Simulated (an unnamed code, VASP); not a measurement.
Two plane-wave programs on Ni

File INCAR:

```
PREC = Accurate ; ENCUT = 520
EDIFF = 1E-6 ; ISMEAR = 0
SIGMA = 0.1 ; LREAL = False
LASPH = True ; NELM = 150
ALGO = Normal ; ISIF = 2
LWAVE = False ; LCHARG = True
ISPIN = 2 ; MAGMOM = 0.17 0.17
LORBIT = 11 ; LMAXMIX = 4
GGA = PE ; LELF = True
LVHAR = True ; NBANDS = 21
```

The input KPOINTS:

```
regular mesh
0
Gamma
  12 12 4
```

Contents of POSCAR:

```
Ni
1.0
    2.5501180219      0.0000000000      0.0000000000
   -1.2750590110      2.2084669896      0.0000000000
    0.0000000000      0.0000000000      4.2243139084
Ni
2
Direct
    0.3333333333      0.6666666667      0.2586321155
    0.6666666667      0.3333333333      0.7413678845
```

Input for the unnamed code:

```yaml
crystal:
  lattice:
    - [2.5501180219, 0.0, 0.0]
    - [-1.275059011, 2.2084669896, 0.0]
    - [0.0, 0.0, 4.2243139084]
  atoms:
    - { symbol: Ni, position: [0.3333333333, 0.6666666667, 0.2586321155], spin: 0.17 }
    - { symbol: Ni, position: [0.6666666667, 0.3333333333, 0.7413678845], spin: 0.17 }
basis:
  ecutwfc: 420
kpoints:
  mp_grid: { grid: [12, 12, 4] }
hamiltonian:
  xc: pbe
scf:
  occupations: { method: gaussian, width: 0.1 }
  lower_state_search: "off"
output:
  forces: true
  stress: true
  eigenvalues: true
  populations: true
magnetization:
  spin_polarized: true
```

Alike in both runs: task single point; functional PBE; k mesh 12 × 12 × 4; occupations gaussian, width 0.1 eV; collinear spin.

```csv
,VASP,unnamed code
version,VASP 6.6.1,unnamed code
potentials or method,"VASP PAW PBE potentials, release 64 (Ni), cutoff 520 eV","scalar-relativistic, plane waves, PAW"
valence electrons in the cell,20,36
```

The unnamed code gave:

| Quantity | Value |
| --- | --- |
| gap on the k mesh at the Fermi level (eV) | none |
| pressure (GPa) | -13.0 |
| traceless stress, the component that is largest in VASP (GPa) | -0.95 |
| rms of the force components (eV/Å) | 0.236 |
| net moment per atom (μB) | 0.72 |
| size of the moment on the site where the two differ most (μB) | 0.76 |

**Question.** Which values does VASP return?

**Answer.** gap on the k mesh at the Fermi level (eV): none; pressure (GPa): -12.8; traceless stress, the component that is largest in VASP (GPa): -0.98; rms of the force components (eV/Å): 0.232; net moment per atom (μB): 0.71; size of the moment on the site where the two differ most (μB): 0.73.

Site moments also hang on the region over which each program counts them. Atom by atom the forces differ by 0.004 eV/Å (rms over components). A gap of «none» marks a metal or a gap that the smearing closes. VASP's potentials hold 20 valence electrons a cell and the unnamed code's 36, so a difference there can come from the potentials and not from the codes.

The k mesh is coarse, so the values compare programs but aren't converged.

Time and hardware:

- unnamed code: 3 s of wall time on 2 threads of an Intel Xeon Platinum 8488C (Sapphire Rapids), started by `dft run input.yaml --threads 2 --pin off --max-ram 5120MiB --backend cpu --events-out ev --progress --plain --runs-dir out`.

Each run was timed once on a host shared with other jobs, which can slow it. A run may also have computed things that aren't shown. The unnamed code was a development build. These times show the scale of the cost.
